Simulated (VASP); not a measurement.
## As: single point with PBEsol

System: As, a sheet with vacuum.

```
As
1.0
     3.51858    0.00000    0.00000
    -1.75929    3.04718    0.00000
     0.00000    0.00000   17.39561
As
2
Direct
  0.33333 0.66667 0.45989
  0.66667 0.33333 0.54011
```

```
Program                : VASP 6.6.1
Task                   : single point
Functional             : PBEsol
Potentials or basis    : VASP PAW PBE potentials, release 64 (As_d)
Cutoff                 : 400 eV
k mesh                 : 12 × 12 × 1
Occupations            : gaussian, width 0.03 eV
Spin                   : no spin polarisation
Dipole correction      : yes
Further INCAR settings : ALGO = Normal; EDIFF = 1e-06; NBANDS = 22; NELMDL = -8
```

```yaml
Largest_force: 0.033 eV/Å
Band_gap_on_the_k_mesh: 1.41 eV (least direct gap 2.16 eV)
```

Forces on the atoms (eV/Å):
```
As   0.000  0.000 -0.033
As   0.000  0.000  0.033
```

Levels at points of the mesh, in eV from the valence-band top:
```
           k point  band 11  band 12  band 13  band 14  band 15  band 16  band 17  band 18  band 19  band 20
(0.00, 0.00, 0.00)   -14.05    -7.48    -0.90     0.00     0.00     2.16     3.55     3.55     4.79     4.95
(0.50, 0.00, 0.00)   -11.40    -9.39    -3.75    -2.05    -1.88     1.83     2.89     4.53     6.05     8.36
```

It took 96 s on 1 thread of Intel(R) Xeon(R) Platinum 8259CL CPU @ 2.50GHz (Skylake/Cascade Lake), on a shared host, peak memory 0.24 GiB.

Caveat: the PAW data sets were made with another functional, which shifts forces and pressure a little.
